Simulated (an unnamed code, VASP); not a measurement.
## H: VASP beside the unnamed code

File INCAR:

```
PREC = Accurate
ENCUT = 520
EDIFF = 1E-6
ISMEAR = 0
SIGMA = 0.05
LREAL = F
LASPH = T
NELM = 150
ALGO = Normal
ISIF = 2
LWAVE = F
LCHARG = F
ISPIN = 2
MAGMOM = 1.05 1.05
LORBIT = 11
GGA = PE
NBANDS = 12
```

Contents of KPOINTS:

```
Automatic mesh
0
Gamma
  6 6 6
```

Contents of POSCAR:

```
H
1.0
    5.8315000000      0.0000000000      0.0000000000
   -2.9157500000      5.0502271422      0.0000000000
    0.0000000000      0.0000000000      4.1379000000
H
2
Direct
    0.3333333333      0.6666666667      0.2500000000
    0.6666666667      0.3333333333      0.7500000000
```

Input for the unnamed code:

```yaml
crystal:
  lattice:
    - [5.8315, 0.0, 0.0]
    - [-2.91575, 5.0502271422, 0.0]
    - [0.0, 0.0, 4.1379]
  atoms:
    - { symbol: H, position: [0.3333333333, 0.6666666667, 0.25], spin: 1.05 }
    - { symbol: H, position: [0.6666666667, 0.3333333333, 0.75], spin: 1.05 }
basis:
  ecutwfc: 520.0
kpoints:
  mp_grid: { grid: [6, 6, 6] }
hamiltonian:
  xc: pbe
scf:
  occupations: { method: gaussian, width: 0.05 }
output:
  forces: true
  stress: true
  eigenvalues: true
  populations: true
magnetization:
  spin_polarized: true
```

Alike in both runs: task single point; functional PBE; k mesh 6 × 6 × 6; occupations gaussian, width 0.05 eV; collinear spin.

```csv
,VASP,unnamed code
version,VASP 6.6.1,unnamed code
potentials or method,"VASP PAW PBE potentials, release 64 (H)","scalar-relativistic, plane waves, PAW"
plane-wave cutoff (eV),520,520
valence electrons in the cell,2,2
```

|  | VASP | unnamed code | unnamed code less VASP |
| --- | --- | --- | --- |
| gap on the k mesh at the Fermi level (eV) | 6.77 | 6.56 | -0.218 |
| least direct gap on the mesh (eV) | 7.16 | 6.56 | -0.607 |
| pressure (GPa) | 0.0 | 0.0 | +0.03 |
| net moment per atom (μB) | 1.00 | 1.00 | 0.000 |
| size of the moment on the site where the two differ most (μB) | 0.38 | 0.96 | +0.577 |

Site moments also hang on the region over which each program counts them. The unnamed code's warnings: band edge not confirmed under output density, nearly empty spin channel levels not settled.

Time and hardware:

- unnamed code: 15 s of wall time on 1 thread of an Arm Neoverse V1, started by `dft run input.yaml --threads 1 --pin off --max-ram 2048MiB --backend cpu --events-out ev --progress --plain --runs-dir out`.

Each time is that of a single run on a shared host, so it is rough. A run may also have computed things that aren't shown. The unnamed code was a development build.
